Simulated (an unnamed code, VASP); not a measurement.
**One calculation of BN, two programs**

```
B N
1.0
     2.32000    0.00000    0.00000
    -1.16000    2.00918    0.00000
     0.00000    0.00000   28.00000
B N
1 1
Direct
  0.33333 0.66667 0.50766
  0.66667 0.33333 0.49234
```

Alike in both runs: task single point; functional PBE; dispersion D3(BJ); k mesh 12 × 12 × 1; occupations gaussian, width 0.02 eV; no spin polarisation.

|  | VASP | unnamed code |
| --- | --- | --- |
| version | VASP 6.6.1 | unnamed code |
| potentials or method | VASP PAW PBE potentials, release 64 (B, N), cutoff 520 eV | scalar-relativistic, plane waves, PAW |
| valence electrons in the cell | 8 | 8 |

The unnamed code gave:

- gap on the k mesh at the Fermi level (eV): 1.77
- least direct gap on the mesh (eV): 1.77
- rms of the force components (eV/Å): 3.286

Which values does VASP return?

gap on the k mesh at the Fermi level (eV): 1.77; least direct gap on the mesh (eV): 1.77; rms of the force components (eV/Å): 3.279.

Atom by atom the forces differ by 0.006 eV/Å (rms over components).

How long it took:

|  | VASP | unnamed code |
| --- | --- | --- |
| wall time | not given | 3.9 s |
| run on | 1 core | 1 thread |
| processor | AMD EPYC 7R13 (Zen 3) | Arm Neoverse V2 |
| launch command | `mpirun -np 1 vasp_std > vasp.out` | `dft run input.yaml --threads 1 --pin off --max-ram 3072MiB --backend cpu --events-out ev --progress --plain --runs-dir out` |

Each time is that of a single run on a host shared with other jobs, which can slow it. A time includes anything else that the run computed. The unnamed code was a development build.
